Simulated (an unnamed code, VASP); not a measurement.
# Re in VASP and in the unnamed code

Contents of INCAR:

```
ALGO     = Normal         # electronic algorithm
EDIFF    = 1E-7           # SCF threshold, eV
EDIFFG   = -0.01          # ionic threshold
ENCUT    = 600            # plane-wave cutoff, eV
GGA      = RE             # functional
GGA_COMPAT= False        
IBRION   = 2              # ionic algorithm
ISIF     = 3              # what is computed and relaxed
ISMEAR   = -1             # smearing method
LASPH    = True           # aspherical terms in the spheres
LCHARG   = False          # write CHGCAR
LREAL    = False          # projectors in reciprocal space
LWAVE    = False          # write WAVECAR
NELM     = 120            # most SCF steps
NELMIN   = 4            
NSW      = 80             # ionic steps
PREC     = Accurate       # precision mode
SIGMA    = 0.1            # smearing width, eV
```

Contents of KPOINTS:

```
k-points
0
Gamma
  14 14 14
```

File POSCAR:

```
Re
1.0
   -1.5436774558      1.5436774558      1.5436774558
    1.5436774558     -1.5436774558      1.5436774558
    1.5436774558      1.5436774558     -1.5436774558
Re
1
Direct
    0.0000000000      0.0000000000      0.0000000000
```

Input for the unnamed code:

```yaml
crystal:
  lattice:
    - [-1.5436774558, 1.5436774558, 1.5436774558]
    - [1.5436774558, -1.5436774558, 1.5436774558]
    - [1.5436774558, 1.5436774558, -1.5436774558]
  atoms:
    - { symbol: Re, position: [0.0, 0.0, 0.0] }
hamiltonian:
  xc: revpbe
  pseudopotentials:
    kind: paw
    paw:
      Re: "pseudopotentials/Re.paw"
basis:
  ecutwfc: 420
  fft_grid_basis: typed
kpoints:
  mp_grid: { grid: [14, 14, 14], shift: [0, 0, 0] }
magnetization:
  spin_polarized: false
scf:
  occupations: { method: fermi_dirac, width: 0.1 }
relax:
  max_steps: 60
  f_tol: 0.01
  cell: {}
```

Alike in both runs: task relaxation of cell and atoms; functional revPBE; k mesh 14 × 14 × 14; occupations fermi-dirac, width 0.1 eV; no spin polarisation.

```csv
,VASP,unnamed code
version,VASP 6.6.1,unnamed code
potentials or method,"VASP PAW PBE potentials, release 64 (Re)","plane waves (420 eV) with PAW, scalar-relativistic"
plane-wave cutoff (eV),600,420
valence electrons in the cell,7,15
```

|  | VASP | unnamed code | unnamed code less VASP |
| --- | --- | --- | --- |
| relaxed volume (Å³/atom) | 15.19 | 15.21 | +0.021 |
| relaxed length of the cell vector where the two differ most in proportion (Å) | 2.702 | 2.703 | +0.0013 |

VASP's potentials were made for PBE, not for revPBE. VASP's potentials hold 7 valence electrons a cell and the unnamed code's 15, so a difference there can come from the potentials and not from the codes.

Spin-orbit coupling is off throughout.

Cost of the runs:

- unnamed code: 2.3 s of wall time on 2 threads of an Arm Neoverse V2.

Each time is that of a single run on a host shared with other jobs, which can slow it. The unnamed code's time covers its whole relaxation, of 5 steps. The unnamed code was a development build. These times show the scale of the cost.
